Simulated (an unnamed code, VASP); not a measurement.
**One calculation of CaPd3, two programs**

```
Ca Pd
1.0
    -2.11268    2.11268    3.97733
     2.11268   -2.11268    3.97733
     2.11268    2.11268   -3.97733
Ca Pd
1 3
Direct
  0.00000 0.00000 0.00000
  0.75000 0.25000 0.50000
  0.25000 0.75000 0.50000
  0.50000 0.50000 0.00000
```

Change from the starting cell: relaxed end of: species swapped into the SmBi3 type (I4/mmm, No. 139).

Alike in both runs: functional PBE; k mesh 16 × 16 × 16; occupations gaussian, width 0.1 eV; no spin polarisation.

The unnamed code relaxed the structure, and its values are those at the end. VASP's run is a single point on that final structure, the one shown.

|  | VASP | unnamed code |
| --- | --- | --- |
| version | VASP 6.6.1 | unnamed code |
| potentials or method | VASP PAW PBE potentials, release 64 (Ca_sv, Pd) | scalar-relativistic, plane waves, PAW |
| plane-wave cutoff (eV) | 520 | 420 |
| valence electrons in the cell | 40 | 64 |

VASP gave:

| Item | Value |
| --- | --- |
| gap on the k mesh at the Fermi level (eV) | none |
| pressure (GPa) | 0.1 |

Task: Estimate the unnamed code's values.

Result: gap on the k mesh at the Fermi level (eV): none; pressure (GPa): 0.0.

A gap of «none» marks a metal or a gap that the smearing closes. VASP's potentials hold 40 valence electrons a cell and the unnamed code's 64, so a difference there can come from the potentials and not from the codes.

Cost of the runs:

|  | unnamed code | VASP |
| --- | --- | --- |
| wall time | 43 s | not given |
| run on | 1 thread | 1 core |
| processor | Intel Xeon 6975P-C (Granite Rapids) | Intel Xeon 6975P-C (Granite Rapids) |
| launch command | `dft run input.yaml --threads 1 --pin off --max-ram 3072MiB --backend cpu --events-out ev --progress --plain --runs-dir out` | `mpirun -np 1 vasp_std > vasp.out` |

Each run was timed once on a shared host, so it is rough. The unnamed code's time covers its whole relaxation, of 2 steps. The unnamed code was a development build. These times show the scale of the cost.
